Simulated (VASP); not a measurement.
SnSO: single point with r2SCAN

The system is SnSO, a slab with vacuum.

```
CELL_PARAMETERS angstrom
3.32716 0.00000 0.00000
-1.66358 2.88140 0.00000
0.00000 0.00000 29.50657
ATOMIC_POSITIONS crystal
Sn 0.33333 0.66667 0.31171
O 0.66667 0.33333 0.34867
S 0.66667 0.33333 0.25467
```

- Program: VASP 6.6.1
- Task: single point
- Functional: r2SCAN
- Potentials or basis: VASP PAW PBE potentials, release 64 (Sn_d, O, S)
- Cutoff: 520 eV
- k mesh: 12 × 12 × 1
- Occupations: fermi-dirac, width 0.02 eV
- Spin: no spin polarisation

```
Largest force          : 0.090 eV/Å
Band gap on the k mesh : zero (filled and empty bands touch)
```

Forces on the atoms (eV/Å):
```
Sn   0.000  0.000 -0.090
O    0.000  0.000  0.080
S    0.000  0.000  0.010
```

Levels at points of the mesh, in eV from the Fermi level:
```
           k point  band 10  band 11  band 12  band 13  band 14  band 15  band 16  band 17
(0.00, 0.00, 0.00)    -3.36    -2.32    -0.28     0.00     0.00     5.27     6.03     6.38
(0.50, 0.00, 0.00)    -4.74    -4.29    -1.32    -1.17     1.40     2.80     5.92     7.49
```

Run time: 22 min on 1 thread of Oxide Virtual Turin-like Processor, with other jobs on the host, peak memory 0.5 GiB.

Caveat: the PAW data sets were made with another functional, which shifts forces and pressure a little; spin-orbit coupling is left out, which moves the levels of the heavy elements.
